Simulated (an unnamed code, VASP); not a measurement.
## Two plane-wave programs on Ge

```xyz
8
Lattice="-4.0585 0.0000 0.0000 0.0000 0.0000 -6.6931 0.0000 -7.0295 0.0000" Properties=species:S:1:pos:R:3 pbc="T T T"
Ge   -0.1575   -2.6582   -6.2728
Ge   -2.1867   -6.1729   -6.2728
Ge   -1.8717   -0.8566   -2.9263
Ge    0.1575   -4.3713   -2.9263
Ge    0.1575   -2.0282   -3.7668
Ge   -1.8717   -5.5429   -3.7668
Ge   -2.1867   -1.4866   -0.4203
Ge   -0.1575   -5.0013   -0.4203
```

Change from the starting cell: mode 4 frozen in at -0.158 Å and mode 5 at -0.315 Å (largest displacements).

Alike in both runs: task single point; functional PBE; k mesh 10 × 6 × 6; occupations gaussian, width 0.15 eV; no spin polarisation.

```csv
,VASP,unnamed code
version,VASP 6.6.1,unnamed code
potentials or method,"VASP PAW PBE potentials, release 64 (Ge_d)","scalar-relativistic, plane waves, PAW"
plane-wave cutoff (eV),520,420
valence electrons in the cell,112,112
```

```tsv
	VASP	unnamed code	unnamed code less VASP
gap on the k mesh at the Fermi level (eV)	none	none	-
pressure (GPa)	-0.7	-0.7	+0.07
traceless stress, the component that is largest in VASP (GPa)	-1.49	-1.51	-0.014
rms of the force components (eV/Å)	0.285	0.285	+0.0002
```

Atom by atom the forces differ by 0.000 eV/Å (rms over components). A gap of «none» marks a metal or a gap that the smearing closes.

Time and hardware:

- unnamed code: 57 s of wall time on 4 threads of an Arm Neoverse V1, started by `dft run input.yaml --threads 4 --pin off --max-ram 8192MiB --backend cpu --events-out ev --progress --plain --runs-dir out`.

Each run was timed once on a host shared with other jobs, which can slow it. A run may also have computed things that aren't shown. The unnamed code was a development build. These times show the scale of the cost.
